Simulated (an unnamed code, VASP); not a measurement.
**Mn: VASP beside the unnamed code**

File INCAR:

```
  PREC = Accurate
  ENCUT = 400
  EDIFF = 1E-6
  ISMEAR = -1
  SIGMA = 0.1
  LREAL = False
  LASPH = True
  NELM = 200
  ALGO = Normal
  ISIF = 2
  LWAVE = False
  LCHARG = False
  ISPIN = 2
  MAGMOM = 5.51
  LORBIT = 11
  LMAXMIX = 4
  GGA = PE
  NBANDS = 16
  GGA_COMPAT = False
```

The input KPOINTS:

```
regular mesh
0
Gamma
  1 1 1
```

The input POSCAR:

```
Mn
1.0
    8.5000000000      0.0000000000      0.0000000000
    0.0000000000      8.5000000000      0.0000000000
    0.0000000000      0.0000000000      8.5000000000
Mn
1
Direct
    0.0000000000      0.0000000000      0.0000000000
```

Input for the unnamed code:

```yaml
crystal:
  lattice:
    - [8.5, 0, 0]
    - [0, 8.5, 0]
    - [0, 0, 8.5]
  atoms:
    - { symbol: Mn, position: [0, 0, 0] }
kpoints:
  mp_grid: { grid: [1, 1, 1], shift: [0, 0, 0] }
hamiltonian:
  xc: pbe
  pseudopotentials: { kind: nc }
scf:
  occupations: { method: fermi_dirac }
magnetization:
  spin_polarized: true
```

Alike in both runs: task single point; functional PBE; k mesh 1 × 1 × 1; collinear spin.

```csv
,VASP,unnamed code
version,VASP 6.6.1,unnamed-code development build
potentials or method,"VASP PAW PBE potentials, release 64 (Mn_pv)",scalar-relativistic
plane-wave cutoff (eV),400,1306
occupations,"fermi-dirac, width 0.1 eV",fermi-dirac
```

|  | VASP | unnamed code | unnamed code less VASP |
| --- | --- | --- | --- |
| net moment per atom (μB) | 5.00 | 5.00 | 0.000 |
| size of the moment on the site where the two differ most (μB) | 4.66 | 5.01 | +0.352 |

Site moments also hang on the region over which each program counts them. The unnamed code's warnings: negative dielectric reading.
